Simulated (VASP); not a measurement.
A run of VASP 6.6.1 is set up as follows.

The input INCAR:

```
ALGO = Normal ; EDIFF = 1E-6
ENCUT = 600 ; GGA = PE
GGA_COMPAT = False ; ISIF = 2
ISMEAR = -1 ; LASPH = True
LCHARG = False ; LREAL = False
LWAVE = False ; NBANDS = 11
NELM = 120 ; PREC = Accurate
SIGMA = 0.08
```

File KPOINTS:

```
k-points
0
Gamma
  14 14 12
```

File POSCAR:

```
MgSe
1.0
    3.5267638734      0.0000000000      0.0000000000
   -1.7633819367      3.0542671075      0.0000000000
    0.0000000000      0.0000000000      3.3132772816
Mg Se
1 1
Direct
    0.0000000000      0.0000000000      0.0000000000
    0.3333333333      0.6666666667      0.5000000000
```

Potentials or basis: VASP PAW PBE potentials, release 64 (Mg, Se).

Run with:

```bash
$ cat potpaw_PBE.64/Mg/POTCAR potpaw_PBE.64/Se/POTCAR > POTCAR
$ mpirun -np 1 vasp_std > vasp.out
```

Q: What does it give for the band gap on the k mesh?

A: Zero (bands 4 and 5 overlap by 0.05 eV).

Q: Predict the pressure.

A: 16.9 GPa.

Caveat: the cell stands under pressure; semilocal functionals underestimate gaps, and a narrow one can read as zero.

Time and hardware: the PBE single point behind this (2 atoms in its input) took 88 s (wall time) on one MPI rank of Intel Xeon 8259CL. The host was shared with other jobs, which can slow a run.
